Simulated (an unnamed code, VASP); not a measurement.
Given: the input of a run of the unnamed code on NbIr.

File input.yaml:

```yaml
crystal:
  lattice:
    - [2.848, 0.0, 0.0]
    - [0.0, 2.848, 0.0]
    - [0.0, 0.0, 24.6575]
  atoms:
    - { symbol: Nb, position: [0.5, 0.5, 0.3041670891] }
    - { symbol: Ir, position: [0.0, 0.0, 0.3825002535] }
    - { symbol: Nb, position: [0.5, 0.5, 0.4608334178] }
    - { symbol: Ir, position: [0.0, 0.0, 0.5391665822] }
    - { symbol: Nb, position: [0.5, 0.5, 0.6174997465] }
    - { symbol: Ir, position: [0.0, 0.0, 0.6958329109] }
hamiltonian:
  xc: pbe
  pseudopotentials: { kind: paw }
kpoints:
  mp_grid: { grid: [9, 9, 1] }
scf:
  occupations: { method: fermi_dirac, width: 0.05 }
output:
  forces: true
  eigenvalues: true
efield:
  axis: 3
  dipole_correction: true
  ramp_width: 0.04
```

Potentials or basis: unnamed-code PAW.

The run is started by

```sh
$ dft run input.yaml --threads 4 --pin off --max-ram 11264MiB --backend cpu --events-out ev --progress --plain --runs-dir out
```

**Question.** Set up the same calculation for VASP 6.6.1. Potentials there: VASP PAW PBE potentials, release 64 (Nb_sv, Ir).

**Answer.** As run (the cutoff follows the program's own potentials):

The input INCAR:

```
PREC = Accurate ; ENCUT = 400
EDIFF = 1E-6 ; ISMEAR = -1
SIGMA = 0.05 ; LREAL = F
LASPH = T ; NELM = 120
ALGO = Normal ; ISIF = 2
LWAVE = F ; LCHARG = F
LDIPOL = T ; IDIPOL = 3
DIPOL = 0.5 0.5 0.500 ; GGA = PE
NBANDS = 42 ; GGA_COMPAT = F
NELMDL = -8
```

Contents of KPOINTS:

```
Automatic mesh
0
Gamma
  9 9 1
```

POSCAR

```
NbIr
1.0
    2.8480000000      0.0000000000      0.0000000000
    0.0000000000      2.8480000000      0.0000000000
    0.0000000000      0.0000000000     24.6575000000
Nb Ir
3 3
Direct
    0.5000000000      0.5000000000      0.3041670891
    0.5000000000      0.5000000000      0.4608334178
    0.5000000000      0.5000000000      0.6174997465
    0.0000000000      0.0000000000      0.3825002535
    0.0000000000      0.0000000000      0.5391665822
    0.0000000000      0.0000000000      0.6958329109
```

Potentials or basis: VASP PAW PBE potentials, release 64 (Nb_sv, Ir).

Launch:

```console
$ cat potpaw_PBE.64/Nb_sv/POTCAR potpaw_PBE.64/Ir/POTCAR > POTCAR
$ mpirun -np 1 vasp_std > vasp.out
```

Both were run:

|  | VASP | unnamed code | unnamed code less VASP |
| --- | --- | --- | --- |
| gap on the k mesh at the Fermi level (eV) | none | none | - |
| rms of the force components (eV/Å) | 0.369 | 0.372 | +0.0028 |

A gap of «none» marks a metal or a gap that the smearing closes. With one functional, cell and mesh, what is left measures potentials, basis and numerics. VASP's potentials hold 66 valence electrons a cell and the unnamed code's 90, so a difference there can come from the potentials and not from the codes.

Spin-orbit coupling is off throughout.

Run times:

- unnamed code: 4.8 s of wall time on 4 threads of an Arm Neoverse V1, started by `dft run input.yaml --threads 4 --pin off --max-ram 11264MiB --backend cpu --events-out ev --progress --plain --runs-dir out`.

Each run was timed once on a shared host, so it is rough. A time includes anything else that the run computed. The unnamed code was a development build. These times show the scale of the cost.
